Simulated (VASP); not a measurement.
# ScInTeSe (P3m1) in VASP: notebook

The runs below take ScInTeSe through single point, relaxation of cell and atoms, with PBE.

Program: VASP 6.6.1. These are calculated values, not measurements. Logs are shortened: lines on timing, memory, paths and dates and some standing lists are left out, and cuts for length are marked.

### Step 1. The cell of the first run

Symmetry: P3m1, No. 156, trigonal system. Conventional cell: a = 4.102 Å, b = 4.102 Å, c = 7.956 Å, α = 90.00°, β = 90.00°, γ = 120.00°. Within 3.6 Å of Sc (site symmetry 3m) lie 3 Se at 2.74 Å and 3 Te at 2.96 Å. Within 4.4 Å of In (site symmetry 3m) lie 3 Te at 3.33 Å and 3 Se at 3.42 Å and 2 Sc at 3.84 to 4.12 Å and 6 In at 4.10 Å. Within 4.2 Å of Te (site symmetry 3m) lie 3 Sc at 2.96 Å and 3 In at 3.33 Å and 3 Se at 3.94 Å and 6 Te at 4.10 Å. Se (site symmetry 3m) has 3 Sc at 2.74 Å and 3 In at 3.42 Å within 3.6 Å.

### Step 2. Single point, PBE

INCAR

```
PREC = Accurate
ENCUT = 520
EDIFF = 1E-6
ISMEAR = 0
SIGMA = 0.15
LREAL = F
LASPH = T
NELM = 100
ALGO = Normal
ISIF = 2
LWAVE = F
LCHARG = F
GGA = PE
NBANDS = 26
```

KPOINTS

```
Automatic mesh
0
Gamma
  4 4 2
```

POSCAR

```
ScInTeSe
1.0
    4.1022813022      0.0000000000      0.0000000000
   -2.0511406511      3.5526798212      0.0000000000
    0.0000000000      0.0000000000      7.9556920185
Sc In Te Se
1 1 1 1
Direct
    0.0000000000      0.0000000000     -0.0084876665
    0.0000000000      0.0000000000      0.5089514824
    0.3333333333      0.6666666667      0.2151744505
    0.6666666667      0.3333333333      0.8193617336
```

Potentials or basis: VASP PAW PBE potentials, release 64 (Sc_sv, In_d, Te, Se).

Command:

```
$ cat potpaw_PBE.64/Sc_sv/POTCAR potpaw_PBE.64/In_d/POTCAR potpaw_PBE.64/Te/POTCAR potpaw_PBE.64/Se/POTCAR > POTCAR
$ mpirun -np 1 vasp_std > vasp.out
```

OUTCAR:

```text
PREC = Accurate
   ENCUT = 520
   EDIFF = 1E-6
   ISMEAR = 0
   LREAL = F
   LASPH = T
   NELM = 100
   ISIF = 2
   GGA = PE

 ion  position               nearest neighbor table
   1  0.000  0.000  0.992-   4 2.74   4 2.74   4 2.74   3 2.96   3 2.96   3 2.96
   2  0.000  0.000  0.509-   3 3.33   3 3.33   3 3.33
   3  0.333  0.667  0.215-   1 2.96   1 2.96   1 2.96   2 3.33   2 3.33   2 3.33
   4  0.667  0.333  0.819-   1 2.74   1 2.74   1 2.74

  LATTYP: Found a hexagonal cell.
 ALAT       =     4.1022813022
 C/A-ratio  =     1.9393336128

  Lattice vectors:

 A1 = (   4.1022813022,   0.0000000000,   0.0000000000)
 A2 = (  -2.0511406511,   3.5526798212,   0.0000000000)
 A3 = (   0.0000000000,   0.0000000000,   7.9556920185)

Analysis of symmetry for initial positions (statically):
=====================================================================
 Subroutine PRICEL returns:
 Original cell was already a primitive cell.

 Routine SETGRP: Setting up the symmetry group for a
 hexagonal supercell.

 Subroutine GETGRP returns: Found  6 space group operations
 (whereof  6 operations were pure point group operations)
 out of a pool of 24 trial point group operations.

The static configuration has the point symmetry C_3v.

Analysis of symmetry for dynamics (positions and initial velocities):
=====================================================================
 Subroutine PRICEL returns:
 Original cell was already a primitive cell.

 Routine SETGRP: Setting up the symmetry group for a
 hexagonal supercell.

 Subroutine GETGRP returns: Found  6 space group operations
 (whereof  6 operations were pure point group operations)
 out of a pool of 24 trial point group operations.

The dynamic configuration has the point symmetry C_3v.

 Subroutine INISYM returns: Found  6 space group operations
 (whereof  6 operations are pure point group operations),
 and found     1 'primitive' translations

----------------------------------------------------------------------------------------

                                     Primitive cell

  volume of cell :     115.9470

  direct lattice vectors                    reciprocal lattice vectors
     4.102281302  0.000000000  0.000000000     0.243766803  0.140738830  0.000000000
    -2.051140651  3.552679821  0.000000000     0.000000000  0.281477659  0.000000000
     0.000000000  0.000000000  7.955692018     0.000000000  0.000000000  0.125696168

  length of vectors
     4.102281302  4.102281302  7.955692018     0.281477659  0.281477659  0.125696168

  position of ions in fractional coordinates (direct lattice)
     0.000000000  0.000000000  0.991512333
     0.000000000  0.000000000  0.508951482
     0.333333333  0.666666667  0.215174451
     0.666666667  0.333333333  0.819361734

  ion indices of the primitive-cell ions
   primitive index   ion index
                 1           1
                 2           2
                 3           3
                 4           4

----------------------------------------------------------------------------------------

 KPOINTS: Automatic mesh

Automatic generation of k-mesh.
 Grid dimensions read from file:
 generate k-points for:    4    4    2

 Generating k-lattice:

  Cartesian coordinates                     Fractional coordinates (reciprocal lattice)
     0.060941701  0.035184707  0.000000000     0.250000000  0.000000000  0.000000000
     0.000000000  0.070369415  0.000000000     0.000000000  0.250000000  0.000000000
     0.000000000  0.000000000  0.062848084     0.000000000  0.000000000  0.500000000

  Length of vectors
     0.070369415  0.070369415  0.062848084

  Shift w.r.t. Gamma in fractional coordinates (k-lattice)
     0.000000000  0.000000000  0.000000000

 Subroutine IBZKPT returns following result:
 ===========================================

 Found      8 irreducible k-points:

 Following reciprocal coordinates:
            Coordinates               Weight
  0.000000  0.000000  0.000000      1.000000
  0.250000  0.000000  0.000000      6.000000
  0.500000  0.000000  0.000000      3.000000
  0.250000  0.250000  0.000000      6.000000
  0.000000  0.000000  0.500000      1.000000
  0.250000  0.000000  0.500000      6.000000
  0.500000  0.000000  0.500000      3.000000
  0.250000  0.250000  0.500000      6.000000
   k-points           NKPTS =      8   k-points in BZ     NKDIM =      8   number of bands    NBANDS=     26
   number of dos      NEDOS =    301   number of ions     NIONS =      4
   total plane-waves  NPLWV =  61440
   dimension x,y,z NGX =    32 NGY =   32 NGZ =   60
   dimension x,y,z NGXF=    64 NGYF=   64 NGZF=  120
   ions per type =               1   1   1   1
   NGX,Y,Z   is equivalent  to a cutoff of  12.97, 12.97, 12.54 a.u.
   NGXF,Y,Z  is equivalent  to a cutoff of  25.94, 25.94, 25.08 a.u.
 SYSTEM =  unknown system
   PREC   = accura    normal or accurate (medium, high low for compatibility)
   ISTART =      0    job   : 0-new  1-cont  2-samecut
   ICHARG =      2    charge: 1-file 2-atom 10-const
   ISPIN  =      1    spin polarized calculation?
   LNONCOLLINEAR =      F non collinear calculations
   LSORBIT =      F    spin-orbit coupling
   LASPH  =      T    aspherical Exc in radial PAW
   ENCUT  =  520.0 eV  38.22 Ry    6.18 a.u.   7.63  7.63 14.79*2*pi/ulx,y,z
   NELM   =    100;   NELMIN=  2; NELMDL= -5     # of ELM steps
   EDIFF  = 0.1E-05   stopping-criterion for ELM
   LREAL  =      F    real-space projection
   EDIFFG = 0.1E-04   stopping-criterion for IOM
   NSW    =      0    number of steps for IOM
   IBRION =     -1    ionic relax: 0-MD 1-quasi-New 2-CG
   NFREE  =      0    steps in history (QN), initial steepest desc. (CG)
   ISIF   =      2    stress and relaxation
   ISYM   =      2    0-nonsym 1-usesym 2-fastsym
   POTIM  = 0.5000    time-step for ionic-motion
   TEBEG  =    0.0;   TEEND  =   0.0 temperature during run
   PSTRESS=    0.0 pullay stress
   NELECT =      36.0000    total number of electrons
   NUPDOWN=      -1.0000    fix difference up-down
   EMIN   =  10.00;   EMAX   =-10.00  energy-range for DOS
   EFERMI =   0.00;   METHOD = LEGACY
   ISMEAR =     0;   SIGMA  =   0.15  broadening in eV -4-tet -1-fermi 0-gaus
   EFERMI_NEDOS =   21; number of points for ismear=-14 and -15
   IALGO  =     38    algorithm
   IMIX   =      4    mixing-type and parameters
     AMIX     =   0.40;   BMIX     =  1.00
     AMIX_MAG =   1.60;   BMIX_MAG =  1.00
  volume/ion in A,a.u.               =      28.99       195.61
  Fermi-wavevector in a.u.,A,eV,Ry     =   1.108551  2.094858 16.720012  1.228886
  Thomas-Fermi vector in A             =   2.245080
   LORBIT       =      0    0 simple, 1 ext, 2 COOP (PROOUT), +10 PAW based schemes
   GGA     = PE    functional components
   LHFCALC =     F    Hartree Fock is set to
   AEXX    =    0.0000 exact exchange contribution
   IVDW    =     0    specifies the selected vdW correction
   LEPSILON=     F    determine dielectric tensor
   LRPA    =     F    only Hartree local field effects (RPA)
 non-spin polarized calculation
 Gauss-broadening in eV      SIGMA  =   0.15
  energy-cutoff  :      520.00
  volume of cell :      115.95
 maximum number of plane-waves:      3174
 NGX is ok and might be reduce to    32
   NGX = 15   NGY = 15   NGZ = 29

 number of electron      36.0000011 magnetization

 Free energy of the ion-electron system (eV)
  ---------------------------------------------------
  ext. energy  EPLUGINS =         0.00000000
  ---------------------------------------------------
  free energy    TOTEN  =       -19.39819996 eV

  energy without entropy =      -19.39093535  energy(sigma->0) =      -19.39456765

 E-fermi :   4.7428     XC(G=0):  -9.2317

 val. band max:        4.3952039510   @ k =   0.0000   0.0000   0.5000
 cond. band min:       4.7883717438   @ k =   0.5000   0.0000   0.5000
 fundamental gap:      0.3931677928
 Fermi energy:         4.7428080967

 k-point     1 :       0.0000    0.0000    0.0000
  band No.  band energies     occupation
      1     -45.5275      2.00000
      2     -24.1549      2.00000
      3     -24.1146      2.00000
      4     -24.1146      2.00000
      5      -9.6770      2.00000
      6      -9.6770      2.00000
[... 18 lines left out ...]
     25       9.5485      0.00000
     26       9.5512      0.00000

 k-point     2 :       0.2500    0.0000    0.0000
  band No.  band energies     occupation
      1     -45.5265      2.00000
      2     -24.1509      2.00000
      3     -24.1332      2.00000
      4     -24.1187      2.00000
      5      -9.6865      2.00000
      6      -9.6521      2.00000
[... 18 lines left out ...]
     25       8.8430      0.00000
     26       9.1715      0.00000

 k-point     3 :       0.5000    0.0000    0.0000
  band No.  band energies     occupation
      1     -45.5254      2.00000
      2     -24.1525      2.00000
      3     -24.1462      2.00000
      4     -24.1228      2.00000
      5      -9.7005      2.00000
      6      -9.6670      2.00000
[... 18 lines left out ...]
     25       8.1691      0.00000
     26       8.4901      0.00000

 k-point     4 :       0.2500    0.2500    0.0000
  band No.  band energies     occupation
      1     -45.5254      2.00000
      2     -24.1470      2.00000
      3     -24.1446      2.00000
      4     -24.1299      2.00000
      5      -9.6806      2.00000
      6      -9.6555      2.00000
[... 18 lines left out ...]
     25       8.2323      0.00000
     26       9.4106      0.00000

 k-point     5 :       0.0000    0.0000    0.5000
  band No.  band energies     occupation
      1     -45.5275      2.00000
      2     -24.1549      2.00000
      3     -24.1146      2.00000
      4     -24.1146      2.00000
      5      -9.6770      2.00000
      6      -9.6770      2.00000
[... 18 lines left out ...]
     25       8.8384      0.00000
     26       9.7571      0.00000

 k-point     6 :       0.2500    0.0000    0.5000
  band No.  band energies     occupation
      1     -45.5265      2.00000
      2     -24.1509      2.00000
      3     -24.1332      2.00000
      4     -24.1187      2.00000
      5      -9.6867      2.00000
      6      -9.6521      2.00000
[... 18 lines left out ...]
     25       8.8941      0.00000
     26       9.5794      0.00000

 k-point     7 :       0.5000    0.0000    0.5000
  band No.  band energies     occupation
      1     -45.5254      2.00000
      2     -24.1525      2.00000
      3     -24.1462      2.00000
      4     -24.1228      2.00000
      5      -9.7005      2.00000
      6      -9.6671      2.00000
[... 18 lines left out ...]
     25       8.9956      0.00000
     26       9.4554      0.00000

 k-point     8 :       0.2500    0.2500    0.5000
  band No.  band energies     occupation
      1     -45.5254      2.00000
      2     -24.1470      2.00000
      3     -24.1446      2.00000
      4     -24.1300      2.00000
      5      -9.6808      2.00000
      6      -9.6557      2.00000
[... 18 lines left out ...]
     25       7.9852      0.00000
     26       8.5072      0.00000

------------------------ aborting loop because EDIFF is reached ----------------------------------------

  FORCE on cell =-STRESS in cart. coord.  units (eV):
  Direction    XX          YY          ZZ          XY          YZ          ZX
  --------------------------------------------------------------------------------------
  -------------------------------------------------------------------------------------
  Total        0.0711131      0.0711131      0.0865272      0.0000000     -0.0000000      0.0000000
  in kB        0.9826538      0.9826538      1.1956492      0.0000000     -0.0000000      0.0000000
  external PRESSURE =       1.0536523 kB  Pullay stress =       0.0000000 kB

 VOLUME and BASIS-vectors are now :
 -----------------------------------------------------------------------------
  energy-cutoff  :      520.00
  volume of cell :      115.95
      direct lattice vectors                 reciprocal lattice vectors
     4.102281302  0.000000000  0.000000000     0.243766803  0.140738830  0.000000000
    -2.051140651  3.552679821  0.000000000     0.000000000  0.281477659  0.000000000
     0.000000000  0.000000000  7.955692018     0.000000000  0.000000000  0.125696168

 POSITION                                       TOTAL-FORCE (eV/Angst)
 -----------------------------------------------------------------------------------
      0.00000      0.00000      7.88817        -0.000000      0.000000      0.013373
      0.00000      0.00000      4.04906        -0.000000      0.000000     -0.014292
     -0.00000      2.36845      1.71186         0.000000     -0.000000      0.020068
      2.05114      1.18423      6.51859         0.000000      0.000000     -0.019149
 -----------------------------------------------------------------------------------
    total drift:                               -0.000000     -0.000000     -0.000069

  FREE ENERGIE OF THE ION-ELECTRON SYSTEM (eV)
  ---------------------------------------------------
  free  energy   TOTEN  =       -19.3981999639 eV

  energy  without entropy=      -19.3909353452  energy(sigma->0) =      -19.39456765
```

Wall time 33 s (1 thread of Intel Xeon Platinum 8259CL at 2.50GHz (Skylake/Cascade Lake), shared host); peak memory 0.25 GiB.

What came out:

| Quantity | Value |
| --- | --- |
| Free energy | -19.3982 eV |
| Pressure | 0.1 GPa |
| Largest force | 0.020 eV/Å |
| Band gap on the k mesh | zero (bands 18 and 19 overlap by 0.55 eV) |

Forces in eV/Å, atoms in the order of the input:
```
Sc   0.000  0.000  0.013
In   0.000  0.000 -0.014
Te   0.000  0.000  0.020
Se   0.000  0.000 -0.019
```

Levels at points of the mesh, in eV from the Fermi level:
| k point | band 15 | band 16 | band 17 | band 18 | band 19 | band 20 | band 21 | band 22 |
| --- | --- | --- | --- | --- | --- | --- | --- | --- |
| (0.00, 0.00, 0.00) | -2.10 | -1.78 | -0.39 | -0.39 | 1.15 | 1.15 | 1.48 | 3.13 |
| (0.50, 0.00, 0.00) | -3.10 | -2.40 | -1.64 | -1.17 | 0.79 | 1.57 | 1.87 | 1.89 |
| (0.00, 0.00, 0.50) | -2.38 | -0.35 | -0.35 | 0.60 | 1.13 | 1.13 | 1.47 | 2.54 |
| (0.50, 0.00, 0.50) | -2.44 | -2.17 | -1.83 | -1.56 | 0.05 | 1.41 | 1.86 | 1.92 |

Caveat: the k points lie up to 0.44 Å⁻¹ apart, too coarse for converged energies and pressures of a metal; spin-orbit coupling is left out, which moves the levels of the heavy elements.

### Step 3. Relaxation of cell and atoms, PBE

This run uses another cell than the first one, of 25.39 Å³/atom.

INCAR

```
SYSTEM = ScInTeSe
PREC = Accurate
ENCUT = 600
EDIFF = 1E-6
ISMEAR = 0
SIGMA = 0.15
LREAL = .FALSE.
LASPH = .TRUE.
NELM = 80
ALGO = Normal
ISIF = 3
LWAVE = .FALSE.
LCHARG = .FALSE.
GGA = PE
IBRION = 2
NSW = 36
EDIFFG = -0.08
```

KPOINTS

```
regular mesh
0
G
  4 4 2
  0 0 0
```

POSCAR

```
ScInTeSe
1.0
    4.0500000000      0.0000000000      0.0000000000
   -2.0250000000      3.5074028900      0.0000000000
    0.0000000000      0.0000000000      7.1500000000
Sc In Te Se
1 1 1 1
Direct
    0.0000000000      0.0000000000      0.0000000000
    0.0000000000      0.0000000000      0.5000000000
    0.3333333300      0.6666666700      0.2350000000
    0.6666666700      0.3333333300      0.8000000000
```

Potentials or basis: VASP PAW PBE potentials, release 64 (Sc_sv, In_d, Te, Se).

Command:

```
$ cat potpaw_PBE.64/Sc_sv/POTCAR potpaw_PBE.64/In_d/POTCAR potpaw_PBE.64/Te/POTCAR potpaw_PBE.64/Se/POTCAR > POTCAR
$ mpirun -np 1 vasp_std > vasp.out
```

Run time: 2.9 min. Hardware: 1 thread of Intel Xeon Platinum 8259CL at 2.50GHz (Skylake/Cascade Lake), shared host; peak memory 0.26 GiB.

The run converged. Its results:

```yaml
Free_energy: -19.3947 eV
Relaxed_volume: 28.98 Å³/atom
Relaxed_cell: a = 4.113 Å, b = 4.113 Å, c = 7.915 Å, α = 90.00°, β = 90.00°, γ = 120.00°
Space_group_after_relaxing_to_0.1_Å: P3m1 (No. 156)
Energy_gained_by_relaxing: 117.8 meV/atom
Ionic_steps: 8
Pressure_after_relaxing: 0.1 GPa
Largest_force_after_relaxing: 0.059 eV/Å
Band_gap_on_the_k_mesh: zero (bands 18 and 19 overlap by 0.60 eV)
```

Forces in eV/Å, atoms in the order of the input:
```
Sc   0.000  0.000  0.026
In   0.000  0.000 -0.059
Te   0.000  0.000  0.047
Se   0.000  0.000 -0.013
```

Stress tensor (GPa, compression positive):
```
-0.04  0.00  0.00
 0.00 -0.04  0.00
 0.00  0.00  0.24
```

The path:
| step | energy change (eV) | largest force (eV/Å) | pressure (GPa) | volume (Å³) |
| --- | --- | --- | --- | --- |
| 1 | 0.0000 | 1.1122 | 6.39 | 101.57 |
| 2 | -0.3300 | 0.7524 | -1.36 | 117.16 |
| 3 | -0.3330 | 0.7359 | -0.83 | 115.69 |
| 4 | -0.4050 | 0.5238 | -0.50 | 115.28 |
| 5 | -0.4476 | 0.3717 | 0.08 | 114.69 |
| 6 | -0.4481 | 0.4352 | 0.19 | 114.60 |
| 7 | -0.4641 | 0.2560 | 0.11 | 115.22 |
| 8 | -0.4714 | 0.0594 | 0.05 | 115.94 |

Final structure:
```
CELL_PARAMETERS angstrom
4.11279 0.00000 0.00000
-2.05639 3.56178 0.00000
0.00000 0.00000 7.91458
ATOMIC_POSITIONS crystal
Sc 0.00000 0.00000 0.99104
In 0.00000 0.00000 0.51236
Te 0.33333 0.66667 0.21401
Se 0.66667 0.33333 0.81760
```

Levels at points of the mesh, in eV from the Fermi level:
```
           k point  band 14  band 15  band 16  band 17  band 18  band 19  band 20  band 21  band 22
(0.00, 0.00, 0.00)    -2.39    -2.06    -1.76    -0.41    -0.41     1.14     1.14     1.46     3.13
(0.50, 0.00, 0.00)    -3.54    -3.08    -2.43    -1.63    -1.14     0.79     1.60     1.85     1.88
(0.00, 0.00, 0.50)    -2.40    -2.40    -0.36    -0.36     0.64     1.12     1.12     1.44     2.53
(0.50, 0.00, 0.50)    -2.90    -2.47    -2.14    -1.80    -1.55     0.05     1.42     1.84     1.90
```

Caveat: the k points lie up to 0.44 Å⁻¹ apart in the final cell, too coarse for converged energies and pressures of a metal; spin-orbit coupling is left out, which moves the levels of the heavy elements; the relaxation stopped at a loose force limit of 0.08 eV/Å, so its end isn't a converged minimum.

The gap in the log of VASP goes by the Fermi energy; the results here count the filled bands.